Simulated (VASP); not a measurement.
# GaP2 (Pnnm) in VASP: a series of runs

GaP2 is run at these levels: r2SCAN, PBE; tasks: single point, relaxation of cell and atoms.

Program: VASP 6.6.1. These are calculated values, not measurements. Logs are shortened: lines on timing, memory, paths and dates and some standing lists are left out, and cuts for length are marked.

## Step 1: The cell of the first run

It takes space group Pnnm (No. 58, orthorhombic). The conventional cell has a = 4.960 Å, b = 6.126 Å, c = 3.641 Å, α = 90.00°, β = 90.00°, γ = 90.00°. Ga (site symmetry 2/m) has 6 P at 2.54 to 2.55 Å within 3.4 Å. P (site symmetry m) has 1 P at 2.10 Å and 3 Ga at 2.54 to 2.55 Å within 2.8 Å.

## Step 2: Single point, r2SCAN

POSCAR

```
GaP2
1.0
    4.9601514686      0.0000000000      0.0000000000
    0.0000000000      6.1256280153      0.0000000000
    0.0000000000      0.0000000000      3.6409147096
Ga P
2 4
Direct
    0.5000000000      0.0000000000      0.5000000000
    0.0000000000      0.5000000000      0.0000000000
    0.1657770388      0.1069170420      0.0000000000
    0.8342229612      0.8930829580      0.0000000000
    0.6657770388      0.3930829580      0.5000000000
    0.3342229612      0.6069170420      0.5000000000
```

INCAR.step1

```
SYSTEM = GaP2
  PREC = Accurate
  ENCUT = 520
  ISMEAR = 0
  SIGMA = 0.1
  LREAL = .False.
  LASPH = .True.
  NELM = 80
  NBANDS = 32
  GGA = PE
  ALGO = Normal
  EDIFF = 1E-4
  LWAVE = .True.
  LCHARG = .False.
```

INCAR.step2

```
SYSTEM = GaP2
  PREC = Accurate
  ENCUT = 520
  EDIFF = 1E-6
  ISMEAR = 0
  SIGMA = 0.1
  LREAL = .False.
  LASPH = .True.
  NELM = 80
  ALGO = Normal
  ISIF = 2
  LWAVE = .False.
  LCHARG = .False.
  METAGGA = R2SCAN
  LMIXTAU = .True.
  NBANDS = 32
  ISTART = 1
```

KPOINTS

```
Automatic mesh
0
Gamma
  6 6 8
  0 0 0
```

Potentials or basis: VASP PAW PBE potentials, release 64 (Ga_d, P).

Command:

```bash
> cat potpaw_PBE.64/Ga_d/POTCAR potpaw_PBE.64/P/POTCAR > POTCAR
> cp INCAR.step1 INCAR
> mpirun -np 1 vasp_std > vasp.out
> cp INCAR.step2 INCAR
> mpirun -np 1 vasp_std > vasp.out
```

OUTCAR:

```text
SYSTEM = GaP2
   PREC = Accurate
   ENCUT = 520
   EDIFF = 1E-6
   ISMEAR = 0
   LREAL = .False.
   LASPH = .True.
   NELM = 80
   ISIF = 2
   METAGGA = R2SCAN
   ISTART = 1

 ion  position               nearest neighbor table
   1  0.500  0.000  0.500-   5 2.54   6 2.54   3 2.55   4 2.55   3 2.55   4 2.55
   2  0.000  0.500  0.000-   3 2.54   4 2.54   5 2.55   6 2.55   5 2.55   6 2.55
   3  0.166  0.107  0.000-   4 2.10   2 2.54   1 2.55   1 2.55
   4  0.834  0.893  0.000-   3 2.10   2 2.54   1 2.55   1 2.55
   5  0.666  0.393  0.500-   6 2.10   1 2.54   2 2.55   2 2.55
   6  0.334  0.607  0.500-   5 2.10   1 2.54   2 2.55   2 2.55

  LATTYP: Found a simple orthorhombic cell.
 ALAT       =     3.6409147096
 B/A-ratio  =     1.3623366281
 C/A-ratio  =     1.6824420520

  Lattice vectors:

 A1 = (   0.0000000000,   0.0000000000,   3.6409147096)
 A2 = (   4.9601514686,   0.0000000000,   0.0000000000)
 A3 = (   0.0000000000,   6.1256280153,   0.0000000000)

Analysis of symmetry for initial positions (statically):
=====================================================================
 Subroutine PRICEL returns:
 Original cell was already a primitive cell.

 Routine SETGRP: Setting up the symmetry group for a
 simple orthorhombic supercell.

 Subroutine GETGRP returns: Found  8 space group operations
 (whereof  4 operations were pure point group operations)
 out of a pool of  8 trial point group operations.

The static configuration has the point symmetry C_2h.
 The point group associated with its full space group is D_2h.

Analysis of symmetry for dynamics (positions and initial velocities):
=====================================================================
 Subroutine PRICEL returns:
 Original cell was already a primitive cell.

 Routine SETGRP: Setting up the symmetry group for a
 simple orthorhombic supercell.

 Subroutine GETGRP returns: Found  8 space group operations
 (whereof  4 operations were pure point group operations)
 out of a pool of  8 trial point group operations.

The dynamic configuration has the point symmetry C_2h.
 The point group associated with its full space group is D_2h.

 Subroutine INISYM returns: Found  8 space group operations
 (whereof  4 operations are pure point group operations),
 and found     1 'primitive' translations

----------------------------------------------------------------------------------------

[... 103 lines left out ...]
   NSW    =      0    number of steps for IOM
   IBRION =     -1    ionic relax: 0-MD 1-quasi-New 2-CG
   NFREE  =      0    steps in history (QN), initial steepest desc. (CG)
   ISIF   =      2    stress and relaxation
   ISYM   =      2    0-nonsym 1-usesym 2-fastsym
   POTIM  = 0.5000    time-step for ionic-motion
   TEBEG  =    0.0;   TEEND  =   0.0 temperature during run
   PSTRESS=    0.0 pullay stress
   NELECT =      46.0000    total number of electrons
   NUPDOWN=      -1.0000    fix difference up-down
   EMIN   =  10.00;   EMAX   =-10.00  energy-range for DOS
   EFERMI =   0.00;   METHOD = LEGACY
   ISMEAR =     0;   SIGMA  =   0.10  broadening in eV -4-tet -1-fermi 0-gaus
   EFERMI_NEDOS =   21; number of points for ismear=-14 and -15
   IALGO  =     38    algorithm
   IMIX   =      4    mixing-type and parameters
     AMIX     =   0.40;   BMIX     =  1.00
     AMIX_MAG =   1.60;   BMIX_MAG =  1.00
  volume/ion in A,a.u.               =      18.44       124.42
  Fermi-wavevector in a.u.,A,eV,Ry     =   1.221918  2.309090 20.314638  1.493084
  Thomas-Fermi vector in A             =   2.357083
   LORBIT       =      0    0 simple, 1 ext, 2 COOP (PROOUT), +10 PAW based schemes
   METAGGA = R2SCAN    functional components
   LHFCALC =     F    Hartree Fock is set to
   AEXX    =    0.0000 exact exchange contribution
   IVDW    =     0    specifies the selected vdW correction
   LEPSILON=     F    determine dielectric tensor
   LRPA    =     F    only Hartree local field effects (RPA)
 non-spin polarized calculation
 Gauss-broadening in eV      SIGMA  =   0.10
  energy-cutoff  :      520.00
  volume of cell :      110.63
 maximum number of plane-waves:      3004
 NGX is ok and might be reduce to    40

 number of electron      45.9999998 magnetization

 Free energy of the ion-electron system (eV)
  ---------------------------------------------------
  ext. energy  EPLUGINS =         0.00000000
  ---------------------------------------------------
  free energy    TOTEN  =       -59.19875029 eV

  energy without entropy =      -59.19058448  energy(sigma->0) =      -59.19466739

 E-fermi :   5.7116     XC(G=0): -11.0239

 val. band max:        5.7004549850   @ k =   0.0000   0.0000   0.2500
 cond. band min:       5.7177388763   @ k =   0.5000   0.3333   0.0000
 fundamental gap:      0.0172838913
 Fermi energy:         5.7116226478

 k-point     1 :       0.0000    0.0000    0.0000
  band No.  band energies     occupation
      1      -9.6401      2.00000
      2      -9.5135      2.00000
      3      -9.4843      2.00000
      4      -9.4801      2.00000
      5      -9.4357      2.00000
      6      -9.4154      2.00000
[... 829 lines left out ...]
     31      12.1391      0.00000
     32      12.1391      0.00000

 [... further k-points ...]

------------------------ aborting loop because EDIFF is reached ----------------------------------------

  FORCE on cell =-STRESS in cart. coord.  units (eV):
  Direction    XX          YY          ZZ          XY          YZ          ZX
  --------------------------------------------------------------------------------------
  -------------------------------------------------------------------------------------
  Total       -1.9191275     -1.7448963     -1.0789735      0.0000000      0.0000000      0.0000000
  in kB      -27.7944663    -25.2710991    -15.6266284      0.0000000      0.0000000      0.0000000
  external PRESSURE =     -22.8973979 kB  Pullay stress =       0.0000000 kB

 VOLUME and BASIS-vectors are now :
 -----------------------------------------------------------------------------
  energy-cutoff  :      520.00
  volume of cell :      110.63
      direct lattice vectors                 reciprocal lattice vectors
     4.960151469  0.000000000  0.000000000     0.201606747  0.000000000  0.000000000
     0.000000000  6.125628015  0.000000000     0.000000000  0.163248568  0.000000000
     0.000000000  0.000000000  3.640914710     0.000000000  0.000000000  0.274656255

 POSITION                                       TOTAL-FORCE (eV/Angst)
 -----------------------------------------------------------------------------------
      2.48008      0.00000      1.82046         0.000000     -0.000000      0.000000
      0.00000      3.06281      0.00000         0.000000     -0.000000      0.000000
      0.82228      0.65493      0.00000        -0.185534     -0.181604      0.000000
      4.13787      5.47069      0.00000         0.185534      0.181604     -0.000000
      3.30235      2.40788      1.82046        -0.185534      0.181604      0.000000
      1.65780      3.71775      1.82046         0.185534     -0.181604     -0.000000
 -----------------------------------------------------------------------------------
    total drift:                               -0.000000      0.000000     -0.000000

  FREE ENERGIE OF THE ION-ELECTRON SYSTEM (eV)
  ---------------------------------------------------
  free  energy   TOTEN  =       -59.1987502945 eV

  energy  without entropy=      -59.1905844791  energy(sigma->0) =      -59.19466739
```

OUTCAR.step1:

```text
SYSTEM = GaP2
   PREC = Accurate
   ENCUT = 520
   ISMEAR = 0
   LREAL = .False.
   LASPH = .True.
   NELM = 80
[... 1080 lines left out ...]
      4.13787      5.47069      0.00000         0.045011      0.036203     -0.000000
      3.30235      2.40788      1.82046        -0.045011      0.036203      0.000000
      1.65780      3.71775      1.82046         0.045011     -0.036203     -0.000000
 -----------------------------------------------------------------------------------
    total drift:                               -0.000000      0.000000     -0.000000

  FREE ENERGIE OF THE ION-ELECTRON SYSTEM (eV)
  ---------------------------------------------------
  free  energy   TOTEN  =       -27.5223846876 eV

  energy  without entropy=      -27.5140622078  energy(sigma->0) =      -27.51822345
```

OSZICAR.step1:

```text
N       E                     dE             d eps       ncg     rms          rms(c)
DAV:   1     0.340639543672E+03    0.34064E+03   -0.20708E+04  5504   0.193E+03
DAV:   2     0.165524261472E+02   -0.32409E+03   -0.30668E+03  5576   0.494E+02
DAV:   3    -0.259981822719E+02   -0.42551E+02   -0.41224E+02  6216   0.128E+02
DAV:   4    -0.278554372110E+02   -0.18573E+01   -0.18467E+01  6688   0.279E+01
DAV:   5    -0.279042522476E+02   -0.48815E-01   -0.48796E-01  6296   0.434E+00    0.877E+00
DAV:   6    -0.275594342938E+02    0.34482E+00   -0.63272E-01  7568   0.123E+01    0.504E+00
DAV:   7    -0.275252941623E+02    0.34140E-01   -0.33328E-01  6808   0.308E+00    0.130E+00
DAV:   8    -0.275224949052E+02    0.27993E-02   -0.60911E-02  6872   0.255E+00    0.314E-01
DAV:   9    -0.275223829460E+02    0.11196E-03   -0.61288E-03  7184   0.105E+00    0.128E-01
DAV:  10    -0.275223846876E+02   -0.17416E-05   -0.76945E-04  6248   0.242E-01
   1 F= -.27522385E+02 E0= -.27518223E+02  d E =-.832248E-02
```

It took 12 min on 1 thread of Intel Xeon 8259CL, shared host; peak memory 0.38 GiB.

Results:

```yaml
Free_energy: -59.1988 eV
Pressure: -2.3 GPa
Largest_force: 0.260 eV/Å
Band_gap_on_the_k_mesh: zero (bands 23 and 24 overlap by 3.74 eV)
```

Forces in eV/Å, atoms in the order of the input:
```
Ga   0.000  0.000  0.000
Ga   0.000  0.000  0.000
P   -0.186 -0.182  0.000
P    0.186  0.182  0.000
P   -0.186  0.182  0.000
P    0.186 -0.182  0.000
```

Stress tensor (GPa, compression positive):
```
-2.78  0.00  0.00
 0.00 -2.53  0.00
 0.00  0.00 -1.56
```

Levels at points of the mesh, in eV from the Fermi level:
```csv
k point,band 21,band 22,band 23,band 24,band 25,band 26
"(0.00, 0.00, 0.00)",-0.88,0.72,1.54,1.93,2.82,3.45
"(0.50, 0.00, 0.00)",-0.41,-0.41,0.48,0.48,2.93,2.93
"(0.00, 0.50, 0.00)",-1.48,-1.48,1.95,1.95,2.25,2.25
"(0.50, 0.50, 0.00)",-1.05,-1.05,-0.19,-0.19,1.87,1.87
"(0.00, 0.00, 0.50)",-1.67,-1.67,-1.42,-1.42,1.79,1.79
"(0.50, 0.00, 0.50)",-2.90,-2.90,0.97,0.97,4.37,4.37
"(0.00, 0.50, 0.50)",-2.18,-2.18,-1.79,-1.79,0.56,0.56
"(0.50, 0.50, 0.50)",-1.31,-1.31,-0.19,-0.19,2.15,2.15
```

Caveat: the PAW data sets were made with another functional, which shifts forces and pressure a little.

## Step 3: Relaxation of cell and atoms, PBE

This run uses another cell than the first one, of 18.96 Å³/atom.

INCAR

```
SYSTEM = GaP2
PREC     = Accurate       ! precision mode
ENCUT    = 600            ! plane-wave cutoff, eV
EDIFF    = 1E-7           ! SCF threshold, eV
ISMEAR   = 0              ! smearing method
SIGMA    = 0.2            ! smearing width, eV
LREAL    = .False.        ! projectors in reciprocal space
LASPH    = .True.         ! aspherical terms in the spheres
NELM     = 60             ! most SCF steps
ALGO     = Normal         ! electronic algorithm
ISIF     = 3              ! what is computed and relaxed
LWAVE    = .False.        ! write WAVECAR
LCHARG   = .False.        ! write CHGCAR
GGA      = PE             ! functional
IBRION   = 2              ! ionic algorithm
NSW      = 36             ! ionic steps
EDIFFG   = -0.08          ! ionic threshold
```

KPOINTS

```
regular mesh
0
Gamma
  4 2 5
  0 0 0
```

POSCAR

```
GaP2
1.0
    4.1893488600      0.0000000000      0.0000000000
    0.0000000000      7.9244895000      0.0000000000
    0.0000000000      0.0000000000      3.4272369800
Ga P
2 4
Direct
    0.5000000000      0.0000000000      0.5000000000
    0.0000000000      0.5000000000      0.0000000000
    0.1791345800      0.0730685000      0.0000000000
    0.8208654200      0.9269315000      0.0000000000
    0.6791345800      0.4269315000      0.5000000000
    0.3208654200      0.5730685000      0.5000000000
```

Potentials or basis: VASP PAW PBE potentials, release 64 (Ga_d, P).

Command:

```bash
> cat potpaw_PBE.64/Ga_d/POTCAR potpaw_PBE.64/P/POTCAR > POTCAR
> mpirun -np 1 vasp_std > vasp.out
```

It took 13 min on 1 thread of Intel Xeon Platinum 8259CL at 2.50GHz (Skylake/Cascade Lake), shared host; peak memory 0.28 GiB.

Results (log left out):

```
Free energy                           : -27.6628 eV
Relaxed volume                        : 18.46 Å³/atom
Relaxed cell                          : a = 4.962 Å, b = 6.142 Å, c = 3.634 Å, α = 90.00°, β = 90.00°, γ = 90.00°
Space group after relaxing (to 0.1 Å) : Pnnm (No. 58)
Energy gained by relaxing             : 634.9 meV/atom
Ionic steps                           : 22
Pressure after relaxing               : 0.0 GPa
Largest force after relaxing          : 0.062 eV/Å
Band gap on the k mesh                : zero (bands 23 and 24 overlap by 3.51 eV)
```

Forces on the atoms (eV/Å):
```
Ga   0.000  0.000  0.000
Ga   0.000  0.000  0.000
P    0.052 -0.035  0.000
P   -0.052  0.035  0.000
P    0.052  0.035  0.000
P   -0.052 -0.035  0.000
```

Stress tensor (GPa, compression positive):
```
-0.30  0.00  0.00
 0.00 -0.12  0.00
 0.00  0.00  0.29
```

The path:
```tsv
step	energy change (eV)	largest force (eV/Å)	pressure (GPa)	volume (Å³)
1	0.0000	4.8283	24.64	113.78
2	-0.0154	1.6911	-10.55	167.82
3	-2.2418	1.2633	-0.78	134.93
4	-2.2502	1.2226	-0.17	133.99
5	-2.2527	1.1907	0.32	133.24
6	-2.5574	0.4252	-2.32	135.79
7	-2.5940	0.3999	-2.98	136.88
8	-2.8256	0.9082	-1.92	130.11
9	-3.1730	3.4839	6.75	110.13
10	-3.1694	2.7741	3.76	114.56
11	-3.1811	3.1107	5.12	112.38
12	-3.2178	3.0893	5.33	111.71
13	-3.3130	3.0404	6.10	109.68
14	-3.3820	2.9739	8.52	105.61
15	-3.4813	2.5203	7.44	106.03
16	-3.6911	1.3459	4.53	107.30
17	-3.7945	0.3351	0.06	109.85
18	-3.8014	0.1292	0.73	109.40
19	-3.8017	0.1038	0.90	109.30
20	-3.8030	0.0985	0.79	109.45
21	-3.8062	0.0839	0.51	109.89
22	-3.8092	0.0625	-0.04	110.78
```

Final structure:
```xyz
6
Lattice="4.9625 0.0000 0.0000 0.0000 6.1422 0.0000 0.0000 0.0000 3.6345" Properties=species:S:1:pos:R:3 pbc="T T T"
Ga    2.4812    0.0000    1.8172
Ga    0.0000    3.0711    0.0000
P     0.8148    0.6518    0.0000
P     4.1477    5.4904    3.6345
P     3.2960    2.4193    1.8172
P     1.6664    3.7229    1.8172
```

Levels at points of the mesh, in eV from the Fermi level:
```csv
k point,band 18,band 19,band 20,band 21,band 22,band 23,band 24,band 25,band 26,band 27
"(0.00, 0.00, 0.00)",-2.94,-2.91,-2.57,-0.76,0.76,1.58,1.96,2.61,3.12,3.21
"(0.50, 0.00, 0.00)",-2.25,-1.26,-1.26,-0.34,-0.34,0.58,0.58,2.61,2.61,3.28
"(0.00, 0.50, 0.00)",-3.33,-1.86,-1.86,-1.35,-1.35,1.96,1.96,2.00,2.00,4.03
"(0.50, 0.50, 0.00)",-3.76,-1.11,-1.11,-0.92,-0.92,-0.05,-0.05,1.62,1.62,4.19
```

Caveat: the k points lie up to 0.51 Å⁻¹ apart in the final cell, too coarse for converged energies and pressures of a metal; a cell axis changed by over 15 % at a fixed basis, so the end point is rough; the relaxation stopped at a loose force limit of 0.08 eV/Å, so its end isn't a converged minimum.

## Step 4: Single point, PBE

INCAR

```
SYSTEM = GaP2
ALGO     = Normal         ! electronic algorithm
EDIFF    = 1E-6           ! SCF threshold, eV
ENCUT    = 520            ! plane-wave cutoff, eV
GGA      = PE             ! functional
ISIF     = 2              ! what is computed and relaxed
ISMEAR   = 0              ! smearing method
LASPH    = .True.         ! aspherical terms in the spheres
LCHARG   = .False.        ! write CHGCAR
LREAL    = .False.        ! projectors in reciprocal space
LWAVE    = .False.        ! write WAVECAR
NBANDS   = 58             ! bands
NELM     = 80             ! most SCF steps
PREC     = Accurate       ! precision mode
SIGMA    = 0.2            ! smearing width, eV
```

KPOINTS

```
k-points
0
Gamma
  4 4 4
  0 0 0
```

POSCAR

```
GaP2
1.0
    4.9601514686      0.0000000000      0.0000000000
    0.0000000000      6.1256280153      0.0000000000
    0.0000000000      0.0000000000      7.2818294192
Ga P
4 8
Direct
    0.5000000000      0.0000000000      0.2500000000
    0.5000000000      0.0000000000      0.7500000000
    0.0000000000      0.5000000000      0.0000000000
    0.0000000000      0.5000000000      0.5000000000
    0.1657770388      0.1069170420      0.0000000000
    0.1657770388      0.1069170420      0.5000000000
    0.8342229612      0.8930829580      0.0000000000
    0.8342229612      0.8930829580      0.5000000000
    0.6657770388      0.3930829580      0.2500000000
    0.6657770388      0.3930829580      0.7500000000
    0.3342229612      0.6069170420      0.2500000000
    0.3342229612      0.6069170420      0.7500000000
```

Command:

```bash
> cat potpaw_PBE.64/Ga_d/POTCAR potpaw_PBE.64/P/POTCAR > POTCAR
> mpirun -np 1 vasp_std > vasp.out
```

Wall time 6.6 min (1 thread of Intel Xeon Platinum 8259CL at 2.50GHz (Skylake/Cascade Lake), shared host); peak memory 0.44 GiB.

The run converged. Its results:

| Property | Result |
| --- | --- |
| Free energy | -55.1111 eV |
| Pressure | 0.0 GPa |
| Largest force | 0.063 eV/Å |
| Band gap on the k mesh | zero (bands 46 and 47 overlap by 1.41 eV) |

Forces on the atoms (eV/Å):
```
Ga   0.000  0.000  0.000
Ga   0.000  0.000  0.000
Ga   0.000  0.000  0.000
Ga   0.000  0.000  0.000
P   -0.006 -0.063  0.000
P   -0.006 -0.063  0.000
P    0.006  0.063  0.000
P    0.006  0.063  0.000
P   -0.006  0.063  0.000
P   -0.006  0.063  0.000
P    0.006 -0.063  0.000
P    0.006 -0.063  0.000
```

Stress tensor (GPa, compression positive):
```
-0.15  0.00  0.00
 0.00 -0.18  0.00
 0.00  0.00  0.39
```

Levels at points of the mesh, in eV from the Fermi level:
| k point | band 44 | band 45 | band 46 | band 47 | band 48 | band 49 |
| --- | --- | --- | --- | --- | --- | --- |
| (0.00, 0.00, 0.00) | -1.39 | -0.83 | 0.67 | 1.45 | 1.51 | 1.51 |
| (0.50, 0.00, 0.00) | -0.43 | 0.46 | 0.46 | 0.90 | 0.90 | 2.52 |
| (0.00, 0.50, 0.00) | -1.74 | -1.41 | -1.41 | 0.34 | 0.34 | 1.84 |
| (0.50, 0.50, 0.00) | -1.00 | -0.20 | -0.20 | -0.18 | -0.18 | 1.55 |
| (0.00, 0.00, 0.50) | -0.78 | -0.23 | -0.23 | -0.04 | -0.04 | 1.55 |
| (0.50, 0.00, 0.50) | -1.99 | 0.58 | 0.58 | 0.58 | 0.58 | 3.71 |
| (0.00, 0.50, 0.50) | -1.30 | -0.57 | -0.57 | -0.57 | -0.57 | 1.88 |
| (0.50, 0.50, 0.50) | -1.55 | -0.41 | -0.41 | -0.41 | -0.41 | 2.83 |

## Step 5: Summary

| task | level | cell | k mesh | cutoff (eV) | smearing | gap on the mesh (eV) | pressure (GPa) | largest force (eV/Å) |
| --- | --- | --- | --- | --- | --- | --- | --- | --- |
| single point | r2SCAN | a = 4.960, b = 6.126, c = 3.641 Å, 6 atoms, atomic positions A | 6 × 6 × 8 | 520 | gaussian 0.1 eV | none | -2.3 | 0.26 |
| relaxation of cell and atoms | PBE | relaxed from a = 4.189, b = 7.924, c = 3.427 Å, 6 atoms, atomic positions B | 4 × 2 × 5 | 600 | gaussian 0.2 eV | none | 0.0 | 0.06 |
| single point | PBE | a = 4.960, b = 6.126, c = 7.282 Å, 12 atoms, atomic positions C | 4 × 4 × 4 | 520 | gaussian 0.2 eV | none | 0.0 | 0.06 |

Alike in all rows: potentials or basis VASP PAW PBE potentials, release 64 (Ga_d, P); no spin polarisation.

Caveats: some runs use coarse meshes; the PAW data sets were made with another functional, which shifts forces and pressure a little (at least some runs); a cell axis changed by over 15 % at a fixed basis, so the end point is rough (at least some runs); the relaxation stopped at a loose force limit of 0.08 eV/Å, so its end isn't a converged minimum (at least some runs).

Absolute energies hang on the potentials; compare differences alone.

The gap in the log of VASP goes by the Fermi energy; the results here count the filled bands.